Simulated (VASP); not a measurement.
Crystal: Zn.

```
Zn
1.0
     2.78112    0.00000    0.00000
    -1.39056    2.40852    0.00000
     0.00000    0.00000    9.08313
Zn
4
Cartesian
  0.0000 0.0000 0.0000
  0.0000 0.0000 4.5416
  0.0000 1.6057 2.2708
  1.3906 0.8028 6.8123
```

| Item | Value |
| --- | --- |
| Program | VASP 6.6.1 |
| Task | relaxation of cell and atoms |
| Functional | LDA |
| Potentials or basis | VASP PAW LDA potentials, release 64 (Zn) |
| Cutoff | 600 eV |
| k mesh | 13 × 13 × 4 |
| Occupations | fermi-dirac, width 0.1 eV |
| Spin | no spin polarisation |

At the start: pressure -8.3 GPa; volume 15.21 Å³/atom.

Task: How do energy, volume and symmetry change on relaxing?

Result: Over 20 steps the energy falls by 74.1 meV/atom and the volume is 13.69 Å³/atom (-10.0 %); space group P6_3/mmc (No. 194, to 0.1 Å) before and after.

Step by step:
```
step  energy change (eV)  largest force (eV/Å)  pressure (GPa)  volume (Å³)
   1              0.0000                0.0000           -8.35        60.84
   2             -0.2017                0.0000            0.23        54.13
   3             -0.2016                0.0000           -0.03        54.20
   4             -0.2083                0.0000            0.01        54.16
   5             -0.2385                0.0000            0.29        54.03
   6             -0.2864                0.0000            1.62        53.68
   7             -0.1098                0.0000            8.89        52.62
   8             -0.2884                0.0000            1.92        53.57
   9             -0.2920                0.0000            1.64        53.94
  10             -0.2928                0.0000            1.50        54.11
  11             -0.2925                0.0000            0.99        54.44
  12             -0.2929                0.0000            1.15        54.25
  13             -0.2952                0.0000            0.58        54.50
  14             -0.2960                0.0000            0.02        54.69
  15             -0.2961                0.0000            0.11        54.74
  16             -0.2962                0.0000           -0.25        54.85
  17             -0.2962                0.0000           -0.03        54.80
  18             -0.2962                0.0000           -0.06        54.81
  19             -0.2962                0.0000           -0.10        54.80
  20             -0.2962                0.0000            0.06        54.76
```

Final structure:
```cif
data_structure
_symmetry_space_group_name_H-M 'P 1'
_symmetry_Int_Tables_number 1
_cell_length_a 2.5733
_cell_length_b 2.5733
_cell_length_c 9.5491
_cell_angle_alpha 90.000
_cell_angle_beta 90.000
_cell_angle_gamma 120.000
_cell_volume 54.76
loop_
_atom_site_label
_atom_site_type_symbol
_atom_site_fract_x
_atom_site_fract_y
_atom_site_fract_z
_atom_site_occupancy
Zn1 Zn 0.00000 0.00000 0.00000 1
Zn2 Zn 0.00000 0.00000 0.50000 1
Zn3 Zn 0.33333 0.66667 0.25000 1
Zn4 Zn 0.66667 0.33333 0.75000 1
```

Run time: the LDA cell relaxation behind this (4 atoms in its input) took 8.1 min (wall time) on one MPI rank of Intel Xeon 6975P-C (Granite Rapids). The command was `mpirun -np 1 vasp_std > vasp.out`. The host was shared with other jobs, which can slow a run.
